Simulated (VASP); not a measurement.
Set up this calculation in VASP 6.6.1, as the native input.

* Task: single point
* Functional: PBE
* Potentials or basis: VASP PAW PBE potentials, release 64 (Mg, Se)
* Cutoff: 600 eV
* k mesh: 7 × 7 × 10
* Occupations: gaussian, width 0.024 eV
* Spin: no spin polarisation
* Dipole correction: no
* Further INCAR settings: ALGO = Normal; EDIFF = 1e-06; NBANDS = 11

The structure of MgSe lies in POSCAR:

```
MgSe
1.0
    4.4902595100      0.0000000000      0.0000000000
   -2.2451297500      3.8886788000      0.0000000000
    0.0000000000      0.0000000000      2.7588116000
Mg Se
1 1
Direct
    0.0000000000      0.0000000000      0.0000000000
    0.6666666700      0.3333333300      0.5000000000
```

One way to write it, as run:

INCAR

```
ALGO = Normal
EDIFF = 1E-6
ENCUT = 600
GGA = PE
GGA_COMPAT = False
ISIF = 2
ISMEAR = 0
LASPH = True
LCHARG = False
LREAL = False
LWAVE = False
NBANDS = 11
NELM = 120
PREC = Accurate
SIGMA = 0.024
```

KPOINTS

```
k-points
0
Gamma
  7 7 10
```

Potentials or basis: VASP PAW PBE potentials, release 64 (Mg, Se).

Run with:

```sh
$ cat potpaw_PBE.64/Mg/POTCAR potpaw_PBE.64/Se/POTCAR > POTCAR
$ mpirun -np 1 vasp_std > vasp.out
```

Results of the run:

```
Pressure               : 2.7 GPa
Band gap on the k mesh : zero (bands 4 and 5 overlap by 2.54 eV)
```

Caveat: the stress differs along the axes, from -2 to 12 GPa.

Wall time 31 s on 1 thread of Intel Xeon 8259CL, on a shared host, peak memory 0.2 GiB.
